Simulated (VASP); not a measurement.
# InSb (R3m) in VASP: relaxation of the atoms with HSE06

Aim: the relaxation of the atoms of InSb with HSE06.

Program: VASP 6.6.1. These are calculated values, not measurements. Logs are shortened: lines on timing, memory, paths and dates and some standing lists are left out, and cuts for length are marked.

## Step 1: The cell of the first run

It takes space group R3m (No. 160, trigonal). Conventional cell: a = 4.582 Å, b = 4.582 Å, c = 11.224 Å, α = 90.00°, β = 90.00°, γ = 120.00°. In (site symmetry 3m) has 4 Sb at 2.79 to 2.85 Å within 3.7 Å. Sb (site symmetry 3m) has 4 In at 2.79 to 2.85 Å within 3.7 Å.

## Step 2: Relaxation of the atoms, HSE06

Input file POSCAR:

```
InSb
1.0
    0.0000000000      3.2400000000      3.2400000000
    3.2400000000      0.0000000000      3.2400000000
    3.2400000000      3.2400000000      0.0000000000
In Sb
1 1
Direct
    0.0000000000      0.0000000000      0.0000000000
    0.2540000000      0.2540000000      0.2540000000
```

Input file INCAR.step1:

```
SYSTEM = InSb
  PREC = Accurate
  ENCUT = 450
  EDIFF = 1E-5
  ISMEAR = 0
  SIGMA = 0.01
  LREAL = .FALSE.
  LASPH = .TRUE.
  NELM = 120
  ALGO = Normal
  LWAVE = .TRUE.
  LCHARG = .FALSE.
  GGA = PE
  NBANDS = 16
  GGA_COMPAT = .FALSE.
  IBRION = 2
  EDIFFG = -0.01
  NELMIN = 4
  NSW = 100
```

Input file INCAR.step2:

```
SYSTEM = InSb
  PREC = Accurate
  ENCUT = 450
  EDIFF = 1E-7
  ISMEAR = 0
  SIGMA = 0.01
  LREAL = .FALSE.
  LASPH = .TRUE.
  NELM = 120
  ALGO = Normal
  ISIF = 2
  LWAVE = .FALSE.
  LCHARG = .FALSE.
  GGA = PE
  LHFCALC = .TRUE.
  HFSCREEN = 0.2079
  PRECFOCK = Normal
  IBRION = 2
  NSW = 28
  EDIFFG = -0.005
  ISTART = 1
  GGA_COMPAT = .FALSE.
  NELMIN = 4
```

Input file KPOINTS:

```
regular mesh
0
G
  2 2 2
  0 0 0
```

Potentials or basis: VASP PAW PBE potentials, release 64 (In_d, Sb).

Launch:

```bash
> cat potpaw_PBE.64/In_d/POTCAR potpaw_PBE.64/Sb/POTCAR > POTCAR
> cp INCAR.step1 INCAR
> mpirun -np 1 vasp_std > vasp.out
> cp INCAR.step2 INCAR
> mpirun -np 1 vasp_std > vasp.out
```

OUTCAR:

```text
SYSTEM = InSb
   PREC = Accurate
   ENCUT = 450
   EDIFF = 1E-7
   ISMEAR = 0
   LREAL = .FALSE.
   LASPH = .TRUE.
   NELM = 120
   ISIF = 2
   GGA = PE
   LHFCALC = .TRUE.
   HFSCREEN = 0.2079
   PRECFOCK = Normal
   IBRION = 2
   NSW = 28
   EDIFFG = -0.005
   ISTART = 1
   NELMIN = 4

 ion  position               nearest neighbor table
   1  0.000  0.000  0.000-   2 2.79   2 2.79   2 2.79   2 2.85
   2  0.254  0.254  0.254-   1 2.79   1 2.79   1 2.79   1 2.85

  LATTYP: Found a face centered cubic cell.
 ALAT       =     6.4800000000

  Lattice vectors:

 A1 = (   0.0000000000,   3.2400000000,   3.2400000000)
 A2 = (   3.2400000000,   0.0000000000,   3.2400000000)
 A3 = (   3.2400000000,   3.2400000000,   0.0000000000)

Analysis of symmetry for initial positions (statically):
=====================================================================
 Subroutine PRICEL returns:
 Original cell was already a primitive cell.

 Routine SETGRP: Setting up the symmetry group for a
 face centered cubic supercell.

 Subroutine GETGRP returns: Found  6 space group operations
 (whereof  6 operations were pure point group operations)
 out of a pool of 48 trial point group operations.

The static configuration has the point symmetry C_3v.

Analysis of symmetry for dynamics (positions and initial velocities):
=====================================================================
 Subroutine PRICEL returns:
 Original cell was already a primitive cell.

 Routine SETGRP: Setting up the symmetry group for a
 face centered cubic supercell.

 Subroutine GETGRP returns: Found  6 space group operations
 (whereof  6 operations were pure point group operations)
 out of a pool of 48 trial point group operations.

The dynamic configuration has the point symmetry C_3v.

 Subroutine INISYM returns: Found  6 space group operations
 (whereof  6 operations are pure point group operations),
 and found     1 'primitive' translations

----------------------------------------------------------------------------------------

                                     Primitive cell

  volume of cell :      68.0244

  direct lattice vectors                    reciprocal lattice vectors
     0.000000000  3.240000000  3.240000000    -0.154320988  0.154320988  0.154320988
     3.240000000  0.000000000  3.240000000     0.154320988 -0.154320988  0.154320988
     3.240000000  3.240000000  0.000000000     0.154320988  0.154320988 -0.154320988

  length of vectors
     4.582051942  4.582051942  4.582051942     0.267291791  0.267291791  0.267291791
[... 64 lines left out ...]
   IBRION =      2    ionic relax: 0-MD 1-quasi-New 2-CG
   NFREE  =      1    steps in history (QN), initial steepest desc. (CG)
   ISIF   =      2    stress and relaxation
   ISYM   =      3    0-nonsym 1-usesym 2-fastsym
   POTIM  = 0.5000    time-step for ionic-motion
   TEBEG  =    0.0;   TEEND  =   0.0 temperature during run
   PSTRESS=    0.0 pullay stress
   NELECT =      18.0000    total number of electrons
   NUPDOWN=      -1.0000    fix difference up-down
   EMIN   =  10.00;   EMAX   =-10.00  energy-range for DOS
   EFERMI =   0.00;   METHOD = LEGACY
   ISMEAR =     0;   SIGMA  =   0.01  broadening in eV -4-tet -1-fermi 0-gaus
   EFERMI_NEDOS =   21; number of points for ismear=-14 and -15
   IALGO  =     38    algorithm
   IMIX   =      1    mixing-type and parameters
     AMIX     =   0.40;   BMIX     =  1.00
     AMIX_MAG =   1.60;   BMIX_MAG =  1.00
  volume/ion in A,a.u.               =      34.01       229.53
  Fermi-wavevector in a.u.,A,eV,Ry     =   1.051019  1.986138 15.029559  1.104641
  Thomas-Fermi vector in A             =   2.186046
   LORBIT       =      0    0 simple, 1 ext, 2 COOP (PROOUT), +10 PAW based schemes
   GGA     = PE    functional components
   LHFCALC =     T    Hartree Fock is set to
   PRECFOCK=normal    Normal, Fast or Accurate (Low or Medium for compatibility)
   ENCUT4O =  -1.0   cutoff for four orbital integrals eV
   NKREDX  =     1    reduce k-point grid by
   NKREDY  =     1    reduce k-point grid by
   NKREDZ  =     1    reduce k-point grid by
   AEXX    =    0.2500 exact exchange contribution
   HFSCREEN=    0.2079 screening length (either q_TF or 0.3 A-1)
   HFSCREENC=   0.2079 screening length for correlation (either q_TF or 0.3 A-1)
   ENCUTFOCK=  -1.0 apply spherical cutoff to Coloumb kernel
   IVDW    =     0    specifies the selected vdW correction
   LEPSILON=     F    determine dielectric tensor
   LRPA    =     F    only Hartree local field effects (RPA)
 conjugate gradient relaxation of ions
 non-spin polarized calculation
 Gauss-broadening in eV      SIGMA  =   0.01
  energy-cutoff  :      450.00
  volume of cell :       68.02
 maximum number of plane-waves:      1476
 NGX is ok and might be reduce to    32
  NGX = 24; NGY = 24; NGZ = 24

--------------------------------------- Ionic step        1  -------------------------------------------

 number of electron      18.0000011 magnetization

 Free energy of the ion-electron system (eV)
  ---------------------------------------------------
  ext. energy  EPLUGINS =         0.00000000
  ---------------------------------------------------
  free energy    TOTEN  =        -6.63220714 eV

  energy without entropy =       -6.63220714  energy(sigma->0) =       -6.63220714

------------------------ aborting loop because EDIFF is reached ----------------------------------------

  FORCE on cell =-STRESS in cart. coord.  units (eV):
  Direction    XX          YY          ZZ          XY          YZ          ZX
  --------------------------------------------------------------------------------------
  -------------------------------------------------------------------------------------
  Total        1.7929714      1.7929714      1.7929714     -0.1649955     -0.1649955     -0.1649955
  in kB       42.2297904     42.2297904     42.2297904     -3.8861338     -3.8861338     -3.8861338
  external PRESSURE =      42.2297904 kB  Pullay stress =       0.0000000 kB
[... 59 lines left out ...]
--------------------------------------- Ionic step        3  -------------------------------------------

 number of electron      18.0000001 magnetization

 Free energy of the ion-electron system (eV)
  ---------------------------------------------------
  ext. energy  EPLUGINS =         0.00000000
  ---------------------------------------------------
  free energy    TOTEN  =        -6.63973087 eV

  energy without entropy =       -6.63973087  energy(sigma->0) =       -6.63973087

 E-fermi :   4.8327     XC(G=0):  -7.1060

 val. band max:        4.7754834758   @ k =   0.0000   0.0000   0.0000
 cond. band min:       5.6240191671   @ k =   0.0000   0.0000   0.0000
 fundamental gap:      0.8485356913
 Fermi energy:         4.8327380304

 k-point     1 :       0.0000    0.0000    0.0000
  band No.  band energies     occupation
      1     -11.7100      2.00000
      2     -11.7097      2.00000
      3     -11.7097      2.00000
      4     -11.6245      2.00000
      5     -11.6245      2.00000
      6      -6.7286      2.00000
      7       4.7750      2.00000
      8       4.7750      2.00000
      9       4.7755      2.00000
     10       5.6240      0.00000
     11       8.5049      0.00000
     12       8.5052      0.00000
     13       8.5052      0.00000
[... 75 lines left out ...]
  FREE ENERGIE OF THE ION-ELECTRON SYSTEM (eV)
  ---------------------------------------------------
  free  energy   TOTEN  =        -6.6397308748 eV

  energy  without entropy=       -6.6397308748  energy(sigma->0) =       -6.63973087

 reached required accuracy - stopping structural energy minimisation
```

It took 58 s on 1 thread of Intel Xeon Platinum 8481C at 2.70GHz (Sapphire Rapids), shared host; peak memory 0.29 GiB.

What came out:

* Free energy: -6.6397 eV
* Energy gained by relaxing: 3.8 meV/atom
* Ionic steps: 3
* Pressure after relaxing: 4.2 GPa
* Band gap on the k mesh: 0.85 eV, direct

The path:
```csv
step,energy change (eV),largest force (eV/Å),pressure (GPa)
1,0.0000,0.3255,4.22
2,-0.0068,0.1038,4.19
3,-0.0075,0.0005,4.18
```

Final structure:
```cif
data_structure
_symmetry_space_group_name_H-M 'P 1'
_symmetry_Int_Tables_number 1
_cell_length_a 4.5821
_cell_length_b 4.5821
_cell_length_c 4.5821
_cell_angle_alpha 60.000
_cell_angle_beta 60.000
_cell_angle_gamma 60.000
_cell_volume 68.02
loop_
_atom_site_label
_atom_site_type_symbol
_atom_site_fract_x
_atom_site_fract_y
_atom_site_fract_z
_atom_site_occupancy
In1 In 0.00200 0.00200 0.00200 1
Sb1 Sb 0.25200 0.25200 0.25200 1
```

Caveat: the k points lie up to 0.84 Å⁻¹ apart; the PAW data sets were made with another functional, which shifts forces and pressure a little; spin-orbit coupling is left out, which moves the levels of the heavy elements.
